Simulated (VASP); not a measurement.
A run of VASP 6.6.1:

File INCAR:

```
ALGO = Normal
EDIFF = 1E-6
ENCUT = 520
GGA = CA
ISIF = 2
ISMEAR = -1
LASPH = True
LCHARG = False
LREAL = False
LWAVE = False
NBANDS = 20
NELM = 60
PREC = Accurate
SIGMA = 0.1
```

Contents of KPOINTS:

```
k-points
0
Gamma
  11 11 11
```

Contents of POSCAR:

```
MoS2
1.0
    1.6267001181      0.9391759031      6.2738986704
   -1.6267001181      0.9391759031      6.2738986704
    0.0000000000     -1.8783518062      6.2738986704
Mo S
1 2
Direct
    0.0000000000      0.0000000000      0.0000000000
    0.7500000000      0.7500000000      0.7500000000
    0.2500000000      0.2500000000      0.2500000000
```

Potentials or basis: VASP PAW LDA potentials, release 64 (Mo_sv, S).

Run with:

```bash
$ cat potpaw_LDA.64/Mo_sv/POTCAR potpaw_LDA.64/S/POTCAR > POTCAR
$ mpirun -np 1 vasp_std > vasp.out
```

Hardware: 1 thread of AMD EPYC 7R43 64-Core Processor (Zen 3), with other jobs on the host.

Problem. How long does it take, and how much memory?

Solution. It took 11 min on 1 thread of AMD EPYC 7R43 64-Core Processor (Zen 3), on a shared host, peak memory 0.33 GiB. Counts: scf iterations 14, k points 146.
